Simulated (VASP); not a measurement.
# ZnS (Cm) in VASP: notebook

Runs on ZnS. Level: r2SCAN. Tasks: single point.

Program: VASP 6.6.1. These are calculated values, not measurements. Logs are shortened: lines on timing, memory, paths and dates and some standing lists are left out, and cuts for length are marked.

## 1. The cell of the first run

The structure is monoclinic, space group Cm (No. 8). The conventional cell has a = 7.621 Å, b = 7.621 Å, c = 5.389 Å, α = 90.00°, β = 90.00°, γ = 90.00°. Zn (site symmetry m) has 4 S at 2.10 to 2.58 Å within 2.8 Å. Zn (site symmetry m) has 4 S at 2.33 Å within 3.1 Å. Zn (site symmetry 1) has 4 S at 2.33 Å within 3.1 Å. S (site symmetry m) has 4 Zn at 2.10 to 2.33 Å within 2.8 Å. S (site symmetry m) has 4 Zn at 2.33 to 2.58 Å within 3.1 Å. Within 3.1 Å of S (site symmetry 1) lie 4 Zn at 2.33 to 2.35 Å.

## 2. Single point, r2SCAN (atom 1 (Zn) moved -0.300 Å along Cartesian [1 -1 0])

The input, POSCAR:

```
ZnS
1.0
    5.3890263884      0.0000000000      0.0000000000
    0.0000000000     -5.3890263884      0.0000000000
    0.0000000000      0.0000000000     -5.3890263884
Zn S
4 4
Direct
   -0.0393637030     -0.0393637030      0.0000000000
    0.5000000000      0.5000000000      0.0000000000
    0.5000000000      0.0000000000      0.5000000000
    0.0000000000      0.5000000000      0.5000000000
    0.7500000000      0.7500000000      0.7500000000
    0.2500000000      0.2500000000      0.7500000000
    0.2500000000      0.7500000000      0.2500000000
    0.7500000000      0.2500000000      0.2500000000
```

The input, INCAR.step1:

```
ALGO     = Normal         # electronic algorithm
EDIFF    = 1E-4           # SCF threshold, eV
ENCUT    = 520            # plane-wave cutoff, eV
GGA      = PE             # functional
ISMEAR   = 0              # smearing method
LASPH    = True           # aspherical terms in the spheres
LCHARG   = False          # write CHGCAR
LREAL    = False          # projectors in reciprocal space
LWAVE    = True           # write WAVECAR
NBANDS   = 46             # bands
NELM     = 60             # most SCF steps
PREC     = Accurate       # precision mode
SIGMA    = 0.05           # smearing width, eV
```

The input, INCAR.step2:

```
ALGO     = Normal         # electronic algorithm
EDIFF    = 1E-6           # SCF threshold, eV
ENCUT    = 520            # plane-wave cutoff, eV
ISIF     = 2              # what is computed and relaxed
ISMEAR   = 0              # smearing method
ISTART   = 1            
LASPH    = True           # aspherical terms in the spheres
LCHARG   = False          # write CHGCAR
LMIXTAU  = True         
LREAL    = False          # projectors in reciprocal space
LWAVE    = False          # write WAVECAR
METAGGA  = R2SCAN         # meta-GGA
NBANDS   = 46             # bands
NELM     = 60             # most SCF steps
PREC     = Accurate       # precision mode
SIGMA    = 0.05           # smearing width, eV
```

The input, KPOINTS:

```
k-points
0
Gamma
  4 4 4
```

Potentials or basis: VASP PAW PBE potentials, release 64 (Zn, S).

The run is started by

```
> cat potpaw_PBE.64/Zn/POTCAR potpaw_PBE.64/S/POTCAR > POTCAR
> cp INCAR.step1 INCAR
> mpirun -np 1 vasp_std > vasp.out
> cp INCAR.step2 INCAR
> mpirun -np 1 vasp_std > vasp.out
```

OUTCAR:

```text
EDIFF = 1E-6
   ENCUT = 520
   ISIF = 2
   ISMEAR = 0
   ISTART = 1
   LASPH = True
   LREAL = False
   METAGGA = R2SCAN
   NELM = 60
   PREC = Accurate

 ion  position               nearest neighbor table
   1  0.961  0.961  0.000-   5 2.10   7 2.35   8 2.35   6 2.58
   2  0.500  0.500  0.000-   5 2.33   6 2.33   7 2.33   8 2.33
   3  0.500  0.000  0.500-   5 2.33   6 2.33   7 2.33   8 2.33
   4  0.000  0.500  0.500-   5 2.33   6 2.33   7 2.33   8 2.33
   5  0.750  0.750  0.750-   1 2.10   2 2.33   3 2.33   4 2.33
   6  0.250  0.250  0.750-   2 2.33   3 2.33   4 2.33   1 2.58
   7  0.250  0.750  0.250-   2 2.33   3 2.33   4 2.33   1 2.35
   8  0.750  0.250  0.250-   2 2.33   3 2.33   4 2.33   1 2.35

  LATTYP: Found a simple cubic cell.
 ALAT       =     5.3890263884

  Lattice vectors:

 A1 = (   5.3890263884,   0.0000000000,   0.0000000000)
 A2 = (   0.0000000000,  -5.3890263884,   0.0000000000)
 A3 = (   0.0000000000,   0.0000000000,  -5.3890263884)

Analysis of symmetry for initial positions (statically):
=====================================================================
 Subroutine PRICEL returns:
 Original cell was already a primitive cell.

 Routine SETGRP: Setting up the symmetry group for a
 simple cubic supercell.

 Subroutine GETGRP returns: Found  2 space group operations
 (whereof  2 operations were pure point group operations)
 out of a pool of 48 trial point group operations.

The static configuration has the point symmetry C_1h.

Analysis of symmetry for dynamics (positions and initial velocities):
=====================================================================
 Subroutine PRICEL returns:
 Original cell was already a primitive cell.

 Routine SETGRP: Setting up the symmetry group for a
 simple cubic supercell.

 Subroutine GETGRP returns: Found  2 space group operations
 (whereof  2 operations were pure point group operations)
 out of a pool of 48 trial point group operations.

The dynamic configuration has the point symmetry C_1h.

 Subroutine INISYM returns: Found  2 space group operations
 (whereof  2 operations are pure point group operations),
 and found     1 'primitive' translations

----------------------------------------------------------------------------------------

                                     Primitive cell

  volume of cell :     156.5060

  direct lattice vectors                    reciprocal lattice vectors
     5.389026388  0.000000000  0.000000000     0.185562276  0.000000000  0.000000000
     0.000000000 -5.389026388  0.000000000     0.000000000 -0.185562276  0.000000000
     0.000000000  0.000000000 -5.389026388     0.000000000  0.000000000 -0.185562276

  length of vectors
     5.389026388  5.389026388  5.389026388     0.185562276  0.185562276  0.185562276

  position of ions in fractional coordinates (direct lattice)
     0.960636297  0.960636297  0.000000000
     0.500000000  0.500000000  0.000000000
     0.500000000  0.000000000  0.500000000
     0.000000000  0.500000000  0.500000000
     0.750000000  0.750000000  0.750000000
     0.250000000  0.250000000  0.750000000
     0.250000000  0.750000000  0.250000000
     0.750000000  0.250000000  0.250000000

  ion indices of the primitive-cell ions
   primitive index   ion index
                 1           1
                 2           2
                 3           3
                 4           4
                 5           5
                 6           6
                 7           7
                 8           8

----------------------------------------------------------------------------------------

 KPOINTS: k-points

Automatic generation of k-mesh.
 Grid dimensions read from file:
 generate k-points for:    4    4    4

 Generating k-lattice:

  Cartesian coordinates                     Fractional coordinates (reciprocal lattice)
     0.046390569  0.000000000  0.000000000     0.250000000  0.000000000  0.000000000
     0.000000000 -0.046390569  0.000000000     0.000000000  0.250000000  0.000000000
     0.000000000  0.000000000 -0.046390569     0.000000000  0.000000000  0.250000000

  Length of vectors
     0.046390569  0.046390569  0.046390569

  Shift w.r.t. Gamma in fractional coordinates (k-lattice)
     0.000000000  0.000000000  0.000000000

 Subroutine IBZKPT returns following result:
 ===========================================

 Found     24 irreducible k-points:

 Following reciprocal coordinates:
            Coordinates               Weight
  0.000000  0.000000  0.000000      1.000000
  0.250000  0.000000  0.000000      4.000000
  0.000000  0.000000  0.250000      2.000000
  0.500000  0.000000  0.000000      2.000000
  0.000000  0.000000  0.500000      1.000000
  0.250000  0.250000  0.000000      2.000000
[... 16 lines left out ...]
  0.250000  0.500000  0.500000      4.000000
  0.500000  0.500000  0.500000      1.000000
   k-points           NKPTS =     24   k-points in BZ     NKDIM =     24   number of bands    NBANDS=     46
   number of dos      NEDOS =    301   number of ions     NIONS =      8
   total plane-waves  NPLWV =  64000
   dimension x,y,z NGX =    40 NGY =   40 NGZ =   40
   dimension x,y,z NGXF=    80 NGYF=   80 NGZF=   80
   ions per type =               4   4
   NGX,Y,Z   is equivalent  to a cutoff of  12.34, 12.34, 12.34 a.u.
   NGXF,Y,Z  is equivalent  to a cutoff of  24.68, 24.68, 24.68 a.u.
 SYSTEM =  unknown system
   PREC   = accura    normal or accurate (medium, high low for compatibility)
   ISTART =      1    job   : 0-new  1-cont  2-samecut
   ICHARG =      0    charge: 1-file 2-atom 10-const
   ISPIN  =      1    spin polarized calculation?
   LNONCOLLINEAR =      F non collinear calculations
   LSORBIT =      F    spin-orbit coupling
   LASPH  =      T    aspherical Exc in radial PAW
   ENCUT  =  520.0 eV  38.22 Ry    6.18 a.u.  10.02 10.02 10.02*2*pi/ulx,y,z
   NELM   =     60;   NELMIN=  2; NELMDL=  0     # of ELM steps
   EDIFF  = 0.1E-05   stopping-criterion for ELM
   LREAL  =      F    real-space projection
[... 7 lines left out ...]
   TEBEG  =    0.0;   TEEND  =   0.0 temperature during run
   PSTRESS=    0.0 pullay stress
   NELECT =      72.0000    total number of electrons
   NUPDOWN=      -1.0000    fix difference up-down
   EMIN   =  10.00;   EMAX   =-10.00  energy-range for DOS
   EFERMI =   0.00;   METHOD = LEGACY
   ISMEAR =     0;   SIGMA  =   0.05  broadening in eV -4-tet -1-fermi 0-gaus
   EFERMI_NEDOS =   21; number of points for ismear=-14 and -15
   IALGO  =     38    algorithm
   IMIX   =      4    mixing-type and parameters
     AMIX     =   0.40;   BMIX     =  1.00
     AMIX_MAG =   1.60;   BMIX_MAG =  1.00
  volume/ion in A,a.u.               =      19.56       132.02
  Fermi-wavevector in a.u.,A,eV,Ry     =   1.263791  2.388219 21.730795  1.597168
  Thomas-Fermi vector in A             =   2.397130
   LORBIT       =      0    0 simple, 1 ext, 2 COOP (PROOUT), +10 PAW based schemes
   METAGGA = R2SCAN    functional components
   LHFCALC =     F    Hartree Fock is set to
   AEXX    =    0.0000 exact exchange contribution
   IVDW    =     0    specifies the selected vdW correction
   LEPSILON=     F    determine dielectric tensor
   LRPA    =     F    only Hartree local field effects (RPA)
 non-spin polarized calculation
 Gauss-broadening in eV      SIGMA  =   0.05
  energy-cutoff  :      520.00
  volume of cell :      156.51
 maximum number of plane-waves:      4238
   NGX = 21   NGY = 21   NGZ = 21

 number of electron      72.0000078 magnetization

 Free energy of the ion-electron system (eV)
  ---------------------------------------------------
  ext. energy  EPLUGINS =         0.00000000
  ---------------------------------------------------
  free energy    TOTEN  =       -75.12680384 eV

  energy without entropy =      -75.12680384  energy(sigma->0) =      -75.12680384

 E-fermi :   2.2086     XC(G=0): -10.3233

 val. band max:        1.9772839251   @ k =   0.0000   0.0000   0.0000
 cond. band min:       4.5668939637   @ k =   0.0000   0.0000   0.0000
 fundamental gap:      2.5896100386
 Fermi energy:         2.2086220326

 k-point     1 :       0.0000    0.0000    0.0000
  band No.  band energies     occupation
      1     -11.9513      2.00000
      2     -10.8542      2.00000
      3     -10.5287      2.00000
      4     -10.2271      2.00000
      5      -4.9357      2.00000
      6      -4.7826      2.00000
[... 38 lines left out ...]
     45       8.8362      0.00000
     46       8.9231      0.00000

 k-point     2 :       0.2500    0.0000    0.0000
  band No.  band energies     occupation
      1     -11.8166      2.00000
      2     -10.9098      2.00000
      3     -10.6289      2.00000
      4     -10.2581      2.00000
      5      -4.9232      2.00000
      6      -4.7657      2.00000
[... 38 lines left out ...]
     45       9.4833      0.00000
     46       9.5427      0.00000

 k-point     3 :       0.0000    0.0000    0.2500
  band No.  band energies     occupation
      1     -11.8065      2.00000
      2     -10.9761      2.00000
      3     -10.5256      2.00000
      4     -10.3064      2.00000
      5      -4.9169      2.00000
      6      -4.7376      2.00000
[... 38 lines left out ...]
     45       9.4930      0.00000
     46       9.5544      0.00000

 k-point     4 :       0.5000    0.0000    0.0000
  band No.  band energies     occupation
      1     -11.6085      2.00000
      2     -11.0802      2.00000
      3     -10.7025      2.00000
      4     -10.2730      2.00000
      5      -4.9209      2.00000
      6      -4.7351      2.00000
[... 920 lines left out ...]
     45       9.4093      0.00000
     46       9.7035      0.00000

 k-point    23 :       0.2500    0.5000    0.5000
  band No.  band energies     occupation
      1     -11.4265      2.00000
      2     -10.8691      2.00000
      3     -10.8640      2.00000
      4     -10.4663      2.00000
      5      -4.8624      2.00000
      6      -4.6787      2.00000
[... 38 lines left out ...]
     45       9.4454      0.00000
     46       9.7070      0.00000

 k-point    24 :       0.5000    0.5000    0.5000
  band No.  band energies     occupation
      1     -11.4149      2.00000
      2     -10.8551      2.00000
      3     -10.8504      2.00000
      4     -10.4514      2.00000
      5      -4.8603      2.00000
      6      -4.6794      2.00000
[... 38 lines left out ...]
     45       9.2989      0.00000
     46       9.3265      0.00000

------------------------ aborting loop because EDIFF is reached ----------------------------------------

  FORCE on cell =-STRESS in cart. coord.  units (eV):
  Direction    XX          YY          ZZ          XY          YZ          ZX
  --------------------------------------------------------------------------------------
  -------------------------------------------------------------------------------------
  Total        0.7236585      0.7236585      1.4046025     -1.0096983      1.4691130     -1.4691345
  in kB        7.4082109      7.4082109     14.3791460    -10.3364471     15.0395501    -15.0397703
  external PRESSURE =       9.7318559 kB  Pullay stress =       0.0000000 kB

 VOLUME and BASIS-vectors are now :
 -----------------------------------------------------------------------------
  energy-cutoff  :      520.00
  volume of cell :      156.51
      direct lattice vectors                 reciprocal lattice vectors
     5.389026388  0.000000000  0.000000000     0.185562276  0.000000000  0.000000000
     0.000000000 -5.389026388  0.000000000     0.000000000 -0.185562276  0.000000000
     0.000000000  0.000000000 -5.389026388     0.000000000  0.000000000 -0.185562276

 POSITION                                       TOTAL-FORCE (eV/Angst)
 -----------------------------------------------------------------------------------
      5.17689     -5.17689      0.00000         1.680025     -1.680025     -1.141925
      2.69451     -2.69451      0.00000        -0.265115      0.265115      0.015506
      2.69451      0.00000     -2.69451        -0.260258     -0.314457     -0.007960
      0.00000     -2.69451     -2.69451         0.314457      0.260258     -0.007960
      4.04177     -4.04177     -4.04177        -1.098338      1.098338      1.262035
      1.34726     -1.34726     -4.04177        -0.296048      0.296048     -0.248900
      1.34726     -4.04177     -1.34726        -0.106584     -0.031862      0.064602
      4.04177     -1.34726     -1.34726         0.031862      0.106584      0.064602
 -----------------------------------------------------------------------------------
    total drift:                               -0.015700      0.015700     -0.000694

  FREE ENERGIE OF THE ION-ELECTRON SYSTEM (eV)
  ---------------------------------------------------
  free  energy   TOTEN  =       -75.1268038350 eV

  energy  without entropy=      -75.1268038350  energy(sigma->0) =      -75.12680384
```

Wall time 14 min (1 thread of Intel Xeon 8259CL, shared host); peak memory 0.33 GiB.

What came out:

```yaml
Free_energy: -75.1268 eV
Pressure: 1.0 GPa
Largest_force: 2.636 eV/Å
Band_gap_on_the_k_mesh: 2.59 eV
```

Forces on the atoms (eV/Å):
```
Zn   1.680 -1.680 -1.142
Zn  -0.265  0.265  0.016
Zn  -0.260 -0.314 -0.008
Zn   0.314  0.260 -0.008
S   -1.098  1.098  1.262
S   -0.296  0.296 -0.249
S   -0.107 -0.032  0.065
S    0.032  0.107  0.065
```

Stress tensor (GPa, compression positive):
```
 0.74 -1.03 -1.50
-1.03  0.74  1.50
-1.50  1.50  1.44
```

Caveat: the cell differs from its parent crystal (atom 1 (Zn) moved -0.300 Å along Cartesian [1 -1 0]); the PAW data sets were made with another functional, which shifts forces and pressure a little.

## 3. Single point, r2SCAN (atom 1 (Zn) moved +0.225 Å along Cartesian [1 -1 0])

Changes to POSCAR since step 2:

```diff
@@ -8,3 +8,3 @@
 Direct
-   -0.0393637030     -0.0393637030      0.0000000000
+    0.0295227773      0.0295227773      0.0000000000
     0.5000000000      0.5000000000      0.0000000000
```

The input, INCAR.step1:

```
SYSTEM = ZnS
ALGO     = Normal         ! electronic algorithm
EDIFF    = 1E-4           ! SCF threshold, eV
ENCUT    = 520            ! plane-wave cutoff, eV
GGA      = PE             ! functional
ISMEAR   = 0              ! smearing method
LASPH    = .TRUE.         ! aspherical terms in the spheres
LCHARG   = .FALSE.        ! write CHGCAR
LREAL    = .FALSE.        ! projectors in reciprocal space
LWAVE    = .TRUE.         ! write WAVECAR
NBANDS   = 46             ! bands
NELM     = 60             ! most SCF steps
PREC     = Accurate       ! precision mode
SIGMA    = 0.05           ! smearing width, eV
```

The input, INCAR.step2:

```
SYSTEM = ZnS
ALGO     = Normal         ! electronic algorithm
EDIFF    = 1E-6           ! SCF threshold, eV
ENCUT    = 520            ! plane-wave cutoff, eV
ISIF     = 2              ! what is computed and relaxed
ISMEAR   = 0              ! smearing method
ISTART   = 1            
LASPH    = .TRUE.         ! aspherical terms in the spheres
LCHARG   = .FALSE.        ! write CHGCAR
LMIXTAU  = .TRUE.       
LREAL    = .FALSE.        ! projectors in reciprocal space
LWAVE    = .FALSE.        ! write WAVECAR
METAGGA  = R2SCAN         ! meta-GGA
NBANDS   = 46             ! bands
NELM     = 60             ! most SCF steps
PREC     = Accurate       ! precision mode
SIGMA    = 0.05           ! smearing width, eV
```

The input, KPOINTS:

```
k-points
0
G
  4 4 4
  0 0 0
```

Potentials or basis: VASP PAW PBE potentials, release 64 (Zn, S).

The run is started by

```
> cat potpaw_PBE.64/Zn/POTCAR potpaw_PBE.64/S/POTCAR > POTCAR
> cp INCAR.step1 INCAR
> mpirun -np 1 vasp_std > vasp.out
> cp INCAR.step2 INCAR
> mpirun -np 1 vasp_std > vasp.out
```

Run time: 14 min. Hardware: 1 thread of Intel Xeon 8259CL, shared host; peak memory 0.33 GiB.

It converged, with:

```
Free energy            : -75.2804 eV
Pressure               : 0.6 GPa
Largest force          : 1.784 eV/Å
Band gap on the k mesh : 2.64 eV
```

Forces on the atoms (eV/Å):
```
Zn  -1.183  1.183 -0.619
Zn   0.197 -0.197  0.008
Zn   0.195  0.238 -0.006
Zn  -0.238 -0.195 -0.006
S    0.267 -0.267 -0.231
S    0.714 -0.714  0.781
S   -0.016 -0.063  0.036
S    0.063  0.016  0.036
```

Stress tensor (GPa, compression positive):
```
 0.43 -0.59  1.04
-0.59  0.43 -1.04
 1.04 -1.04  0.82
```

Levels at points of the mesh, in eV from the valence-band top:
| k point | band 34 | band 35 | band 36 | band 37 | band 38 | band 39 |
| --- | --- | --- | --- | --- | --- | --- |
| (0.00, 0.00, 0.00) | -0.10 | -0.04 | 0.00 | 2.64 | 3.37 | 3.65 |
| (0.50, 0.00, 0.00) | -1.44 | -1.22 | -1.16 | 4.68 | 4.84 | 5.05 |
| (0.00, 0.00, 0.50) | -1.33 | -1.32 | -1.25 | 4.77 | 4.88 | 5.01 |
| (0.50, 0.50, 0.00) | -0.99 | -0.94 | -0.87 | 5.31 | 5.33 | 5.33 |
| (0.00, 0.50, 0.50) | -1.06 | -0.91 | -0.79 | 5.16 | 5.26 | 5.40 |
| (0.50, 0.50, 0.50) | -0.85 | -0.85 | -0.67 | 3.70 | 3.76 | 3.78 |

Caveat: the cell differs from its parent crystal (atom 1 (Zn) moved +0.225 Å along Cartesian [1 -1 0]); the PAW data sets were made with another functional, which shifts forces and pressure a little.

(Continued in part 2 of 2.)
